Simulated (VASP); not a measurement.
# Cr (P4/mmm) in VASP: single point with PBE

Aim: the single point of Cr with PBE.

Everything below comes from runs of VASP 6.6.1. Logs are shortened: lines on timing, memory, paths and dates and some standing lists are left out, and cuts for length are marked.

## 1. The cell of the first run

It takes space group P4/mmm (No. 123, tetragonal). The conventional cell has a = 2.318 Å, b = 2.318 Å, c = 2.387 Å, α = 90.00°, β = 90.00°, γ = 90.00°. Within 3.1 Å of Cr (site symmetry 4/mmm) lie 6 Cr at 2.32 to 2.39 Å.

## 2. Single point, PBE, collinear spin, ferromagnetic start (z stretched by +2 % at fixed volume)

Contents of INCAR:

```
SYSTEM = Cr
PREC     = Accurate       ! precision mode
ENCUT    = 520            ! plane-wave cutoff, eV
EDIFF    = 1E-7           ! SCF threshold, eV
ISMEAR   = -1             ! smearing method
SIGMA    = 0.05           ! smearing width, eV
LREAL    = .FALSE.        ! projectors in reciprocal space
LASPH    = .TRUE.         ! aspherical terms in the spheres
NELM     = 150            ! most SCF steps
ALGO     = Normal         ! electronic algorithm
ISIF     = 2              ! what is computed and relaxed
LWAVE    = .FALSE.        ! write WAVECAR
LCHARG   = .TRUE.         ! write CHGCAR
ISPIN    = 2              ! spin polarisation
MAGMOM   = 3              ! initial moments
LORBIT   = 11             ! projections on sites
LMAXMIX  = 4              ! l up to which the mixer works
GGA      = PE             ! functional
LELF     = .TRUE.         ! ELF
LVHAR    = .TRUE.       
NBANDS   = 16             ! bands
```

Contents of KPOINTS:

```
regular mesh
0
G
  16 16 16
  0 0 0
```

Contents of POSCAR:

```
Cr
1.0
    2.3176126741      0.0000000000      0.0000000000
    0.0000000000      2.3176126741      0.0000000000
    0.0000000000      0.0000000000      2.3874875460
Cr
1
Direct
    0.0000000000      0.0000000000      0.0000000000
```

Potentials or basis: VASP PAW PBE potentials, release 64 (Cr_pv).

Started as:

```console
> cat potpaw_PBE.64/Cr_pv/POTCAR > POTCAR
> mpirun -np 1 vasp_std > vasp.out
```

OUTCAR:

```text
SYSTEM = Cr
   PREC = Accurate
   ENCUT = 520
   EDIFF = 1E-7
   ISMEAR = -1
   LREAL = .FALSE.
   LASPH = .TRUE.
   NELM = 150
   ISIF = 2
   ISPIN = 2
   LORBIT = 11
   GGA = PE

 ion  position               nearest neighbor table
   1  0.000  0.000  0.000-

  LATTYP: Found a simple tetragonal cell.
 ALAT       =     2.3176126741
 C/A-ratio  =     1.0301495037

  Lattice vectors:

 A1 = (   2.3176126741,   0.0000000000,   0.0000000000)
 A2 = (   0.0000000000,   2.3176126741,   0.0000000000)
 A3 = (   0.0000000000,   0.0000000000,   2.3874875460)

Analysis of symmetry for initial positions (statically):
=====================================================================
 Subroutine PRICEL returns:
 Original cell was already a primitive cell.

 Routine SETGRP: Setting up the symmetry group for a
 simple tetragonal supercell.

 Subroutine GETGRP returns: Found 16 space group operations
 (whereof 16 operations were pure point group operations)
 out of a pool of 16 trial point group operations.

The static configuration has the point symmetry D_4h.

Analysis of symmetry for dynamics (positions and initial velocities):
=====================================================================
 Subroutine PRICEL returns:
 Original cell was already a primitive cell.

 Routine SETGRP: Setting up the symmetry group for a
 simple tetragonal supercell.

 Subroutine GETGRP returns: Found 16 space group operations
 (whereof 16 operations were pure point group operations)
 out of a pool of 16 trial point group operations.

The dynamic configuration has the point symmetry D_4h.

Analysis of structural, dynamic, and magnetic symmetry:
=====================================================================
 Subroutine PRICEL returns:
 Original cell was already a primitive cell.

 Routine SETGRP: Setting up the symmetry group for a
 simple tetragonal supercell.

 Subroutine GETGRP returns: Found 16 space group operations
 (whereof 16 operations were pure point group operations)
 out of a pool of 16 trial point group operations.

The overall configuration has the point symmetry D_4h.

 Subroutine INISYM returns: Found 16 space group operations
 (whereof 16 operations are pure point group operations),
 and found     1 'primitive' translations

----------------------------------------------------------------------------------------

                                     Primitive cell

  volume of cell :      12.8240

  direct lattice vectors                    reciprocal lattice vectors
     2.317612674  0.000000000  0.000000000     0.431478483  0.000000000  0.000000000
     0.000000000  2.317612674  0.000000000     0.000000000  0.431478483  0.000000000
     0.000000000  0.000000000  2.387487546     0.000000000  0.000000000  0.418850352

  length of vectors
     2.317612674  2.317612674  2.387487546     0.431478483  0.431478483  0.418850352

  position of ions in fractional coordinates (direct lattice)
     0.000000000  0.000000000  0.000000000

  ion indices of the primitive-cell ions
   primitive index   ion index
                 1           1

----------------------------------------------------------------------------------------

 KPOINTS: regular mesh

Automatic generation of k-mesh.
 Grid dimensions read from file:
 generate k-points for:   16   16   16

 Generating k-lattice:

  Cartesian coordinates                     Fractional coordinates (reciprocal lattice)
     0.026967405  0.000000000  0.000000000     0.062500000  0.000000000  0.000000000
     0.000000000  0.026967405  0.000000000     0.000000000  0.062500000  0.000000000
     0.000000000  0.000000000  0.026178147     0.000000000  0.000000000  0.062500000

  Length of vectors
     0.026967405  0.026967405  0.026178147

  Shift w.r.t. Gamma in fractional coordinates (k-lattice)
     0.000000000  0.000000000  0.000000000

 Subroutine IBZKPT returns following result:
 ===========================================

 Found    405 irreducible k-points:

 Following reciprocal coordinates:
            Coordinates               Weight
  0.000000  0.000000  0.000000      1.000000
  0.062500  0.000000  0.000000      4.000000
  0.125000  0.000000  0.000000      4.000000
  0.187500  0.000000  0.000000      4.000000
  0.250000  0.000000  0.000000      4.000000
  0.312500  0.000000  0.000000      4.000000
[... 16 lines left out ...]
  0.437500  0.125000  0.000000      8.000000
  0.500000  0.125000  0.000000      4.000000
 [... further k-points ...]
   k-points           NKPTS =    405   k-points in BZ     NKDIM =    405   number of bands    NBANDS=     16
   number of dos      NEDOS =    301   number of ions     NIONS =      1
   total plane-waves  NPLWV =   5832
   dimension x,y,z NGX =    18 NGY =   18 NGZ =   18
   dimension x,y,z NGXF=    36 NGYF=   36 NGZF=   36
   ions per type =               1
   NGX,Y,Z   is equivalent  to a cutoff of  12.91, 12.91, 12.53 a.u.
   NGXF,Y,Z  is equivalent  to a cutoff of  25.82, 25.82, 25.07 a.u.
 SYSTEM =  Cr
   PREC   = accura    normal or accurate (medium, high low for compatibility)
   ISTART =      0    job   : 0-new  1-cont  2-samecut
   ICHARG =      2    charge: 1-file 2-atom 10-const
   ISPIN  =      2    spin polarized calculation?
   LNONCOLLINEAR =      F non collinear calculations
   LSORBIT =      F    spin-orbit coupling
   LASPH  =      T    aspherical Exc in radial PAW
   ENCUT  =  520.0 eV  38.22 Ry    6.18 a.u.   4.31  4.31  4.44*2*pi/ulx,y,z
   NELM   =    150;   NELMIN=  2; NELMDL= -5     # of ELM steps
   EDIFF  = 0.1E-06   stopping-criterion for ELM
   LREAL  =      F    real-space projection
   EDIFFG = 0.1E-05   stopping-criterion for IOM
   NSW    =      0    number of steps for IOM
   IBRION =     -1    ionic relax: 0-MD 1-quasi-New 2-CG
   NFREE  =      0    steps in history (QN), initial steepest desc. (CG)
   ISIF   =      2    stress and relaxation
   ISYM   =      2    0-nonsym 1-usesym 2-fastsym
   POTIM  = 0.5000    time-step for ionic-motion
   TEBEG  =    0.0;   TEEND  =   0.0 temperature during run
   PSTRESS=    0.0 pullay stress
   NELECT =      12.0000    total number of electrons
   NUPDOWN=      -1.0000    fix difference up-down
   EMIN   =  10.00;   EMAX   =-10.00  energy-range for DOS
   EFERMI =   0.00;   METHOD = LEGACY
   ISMEAR =    -1;   SIGMA  =   0.05  broadening in eV -4-tet -1-fermi 0-gaus
   EFERMI_NEDOS =   21; number of points for ismear=-14 and -15
   IALGO  =     38    algorithm
   IMIX   =      4    mixing-type and parameters
     AMIX     =   0.40;   BMIX     =  1.00
     AMIX_MAG =   1.60;   BMIX_MAG =  1.00
  volume/ion in A,a.u.               =      12.82        86.54
  Fermi-wavevector in a.u.,A,eV,Ry     =   1.601257  3.025936 34.885653  2.564023
  Thomas-Fermi vector in A             =   2.698264
   LORBIT       =     11    0 simple, 1 ext, 2 COOP (PROOUT), +10 PAW based schemes
   GGA     = PE    functional components
   LHFCALC =     F    Hartree Fock is set to
   AEXX    =    0.0000 exact exchange contribution
   IVDW    =     0    specifies the selected vdW correction
   LEPSILON=     F    determine dielectric tensor
   LRPA    =     F    only Hartree local field effects (RPA)
 spin polarized calculation
  energy-cutoff  :      520.00
  volume of cell :       12.82
 maximum number of plane-waves:       360
 NGX is ok and might be reduce to    18
   NGX =  9   NGY =  9   NGZ =  9

 number of electron      11.9999996 magnetization      -0.0003741

 number of electron      11.9999996 magnetization       0.0000378

 Free energy of the ion-electron system (eV)
  ---------------------------------------------------
  ext. energy  EPLUGINS =         0.00000000
  ---------------------------------------------------
  free energy    TOTEN  =        -8.49898776 eV

  energy without entropy =       -8.48781135  energy(sigma->0) =       -8.49339955

 E-fermi :   9.6219     XC(G=0): -12.9447

 val. band max:        9.6046546095   @ k =   0.2500   0.2500   0.4375
 cond. band min:       9.6274953955   @ k =   0.4375   0.4375   0.1250
 fundamental gap:      0.0228407860
 Fermi energy:         9.6219382115

 spin component 1

 k-point     1 :       0.0000    0.0000    0.0000
  band No.  band energies     occupation
      1     -32.9794      1.00000
      2     -32.8484      1.00000
      3     -32.8484      1.00000
      4       2.2963      1.00000
      5       6.4307      1.00000
      6       6.4980      1.00000
[... 8 lines left out ...]
     15      34.5207      0.00000
     16      38.1112      0.00000

 k-point     2 :       0.0625    0.0000    0.0000
  band No.  band energies     occupation
      1     -32.9754      1.00000
      2     -32.8925      1.00000
      3     -32.8446      1.00000
      4       2.4239      1.00000
      5       6.4916      1.00000
      6       6.5624      1.00000
[... 8 lines left out ...]
     15      35.1254      0.00000
     16      38.8414      0.00000

 k-point     3 :       0.1250    0.0000    0.0000
  band No.  band energies     occupation
      1     -33.0172      1.00000
      2     -32.9643      1.00000
      3     -32.8339      1.00000
      4       2.7941      1.00000
      5       6.5873      1.00000
      6       6.8305      1.00000
[... 8 lines left out ...]
     15      35.7092      0.00000
     16      41.0659      0.00000
[... 362 lines left out ...]
 k-point    23 :       0.4375    0.1250    0.0000
  band No.  band energies     occupation
      1     -33.8920      1.00000
      2     -32.9115      1.00000
      3     -32.8657      1.00000
      4       6.7351      1.00000
      5       7.5932      1.00000
      6       8.1346      1.00000
[... 8 lines left out ...]
     15      36.0658      0.00000
     16      39.6090      0.00000

 k-point    24 :       0.5000    0.1250    0.0000
  band No.  band energies     occupation
      1     -33.9320      1.00000
      2     -32.9073      1.00000
      3     -32.8618      1.00000
      4       7.0812      1.00000
      5       7.7115      1.00000
      6       7.8459      1.00000
[... 8 lines left out ...]
     15      37.4281      0.00000
     16      38.1649      0.00000

 [... further k-points ...]

 spin component 2

 k-point     1 :       0.0000    0.0000    0.0000
  band No.  band energies     occupation
      1     -32.9793      1.00000
      2     -32.8484      1.00000
      3     -32.8484      1.00000
      4       2.2963      1.00000
      5       6.4307      1.00000
      6       6.4980      1.00000
[... 8 lines left out ...]
     15      34.5207      0.00000
     16      38.1112      0.00000

 k-point     2 :       0.0625    0.0000    0.0000
  band No.  band energies     occupation
      1     -32.9754      1.00000
      2     -32.8925      1.00000
      3     -32.8446      1.00000
      4       2.4239      1.00000
      5       6.4917      1.00000
      6       6.5624      1.00000
[... 8 lines left out ...]
     15      35.1254      0.00000
     16      38.8414      0.00000

 k-point     3 :       0.1250    0.0000    0.0000
  band No.  band energies     occupation
      1     -33.0171      1.00000
      2     -32.9642      1.00000
      3     -32.8339      1.00000
      4       2.7941      1.00000
      5       6.5874      1.00000
      6       6.8305      1.00000
[... 8 lines left out ...]
     15      35.7092      0.00000
     16      41.0658      0.00000
[... 362 lines left out ...]
 k-point    23 :       0.4375    0.1250    0.0000
  band No.  band energies     occupation
      1     -33.8919      1.00000
      2     -32.9115      1.00000
      3     -32.8657      1.00000
      4       6.7351      1.00000
      5       7.5932      1.00000
      6       8.1346      1.00000
[... 8 lines left out ...]
     15      36.0658      0.00000
     16      39.6090      0.00000

 k-point    24 :       0.5000    0.1250    0.0000
  band No.  band energies     occupation
      1     -33.9319      1.00000
      2     -32.9073      1.00000
      3     -32.8617      1.00000
      4       7.0812      1.00000
      5       7.7115      1.00000
      6       7.8459      1.00000
[... 8 lines left out ...]
     15      37.4281      0.00000
     16      38.1649      0.00000

 [... further k-points ...]

------------------------ aborting loop because EDIFF is reached ----------------------------------------

  FORCE on cell =-STRESS in cart. coord.  units (eV):
  Direction    XX          YY          ZZ          XY          YZ          ZX
  --------------------------------------------------------------------------------------
  -------------------------------------------------------------------------------------
  Total        0.2700546      0.2700546     -0.5334687      0.0000000     -0.0000000      0.0000000
  in kB       33.7395500     33.7395500    -66.6494742      0.0000000     -0.0000000      0.0000000
  external PRESSURE =       0.2765419 kB  Pullay stress =       0.0000000 kB

 VOLUME and BASIS-vectors are now :
 -----------------------------------------------------------------------------
  energy-cutoff  :      520.00
  volume of cell :       12.82
      direct lattice vectors                 reciprocal lattice vectors
     2.317612674  0.000000000  0.000000000     0.431478483  0.000000000  0.000000000
     0.000000000  2.317612674  0.000000000     0.000000000  0.431478483  0.000000000
     0.000000000  0.000000000  2.387487546     0.000000000  0.000000000  0.418850352

 POSITION                                       TOTAL-FORCE (eV/Angst)
 -----------------------------------------------------------------------------------
      0.00000      0.00000      0.00000         0.000000      0.000000      0.000000
 -----------------------------------------------------------------------------------
    total drift:                               -0.000000      0.000000      0.000000

  FREE ENERGIE OF THE ION-ELECTRON SYSTEM (eV)
  ---------------------------------------------------
  free  energy   TOTEN  =        -8.4989877556 eV

  energy  without entropy=       -8.4878113519  energy(sigma->0) =       -8.49339955

 total charge

# of ion       s       p       d       tot
------------------------------------------
    1        0.444   6.297   4.341  11.082

 magnetization (x)

# of ion       s       p       d       tot
------------------------------------------
    1       -0.000   0.000   0.000   0.000
```

Wall time 55 s (1 thread of Intel Xeon 6975P-C (Granite Rapids), shared host); peak memory 0.22 GiB.

What came out:

```
Free energy                                           : -8.4990 eV
Pressure                                              : 0.0 GPa
Band gap on the k mesh                                : zero (filled and empty bands overlap)
Net moment                                            : 0.00 μB per cell
Valence electrons inside the program's atomic spheres : Cr 11.08
```
